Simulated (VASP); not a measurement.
## PtSe2: single point with revPBE+D3(BJ)

The system is PtSe2, a slab with vacuum.

```
Se Pt
1.0
     3.62678    0.00000    0.00000
    -1.81339    3.14088    0.00000
     0.00000    0.00000   22.22000
Se Pt
2 1
Cartesian
  0.0000 2.0939 7.5826
  1.8134 1.0470 10.3275
  0.0000 0.0000 8.9621
```

```yaml
Program: VASP 6.6.1
Task: single point
Functional: revPBE
Dispersion: D3(BJ)
Potentials_or_basis: VASP PAW PBE potentials, release 64 (Se, Pt)
Cutoff: 400 eV
k_mesh: 12 × 12 × 1
Occupations: gaussian, width 0.04 eV
Spin: no spin polarisation
```

- Largest force: 0.118 eV/Å
- Band gap on the k mesh: 1.27 eV (least direct gap 1.59 eV)
- Dispersion energy per atom: -0.622 eV

Forces on the atoms (eV/Å):
```
Se   0.000  0.000  0.033
Se   0.000  0.000  0.085
Pt   0.000  0.000 -0.118
```

Levels at points of the mesh, in eV from the valence-band top:
```tsv
k point	band 7	band 8	band 9	band 10	band 11	band 12	band 13	band 14	band 15	band 16
(0.00, 0.00, 0.00)	-3.09	-1.62	-0.99	-0.01	-0.01	2.89	2.89	4.39	4.94	5.44
(0.50, 0.00, 0.00)	-2.60	-2.41	-2.02	-1.79	-1.78	2.37	2.57	4.54	6.03	7.41
```

Wall time 95 s on 1 thread of Intel Xeon 8481C, on a shared host, peak memory 0.3 GiB.

Caveat: the PAW data sets were made with another functional, which shifts forces and pressure a little; spin-orbit coupling is left out, which moves the levels of the heavy elements.
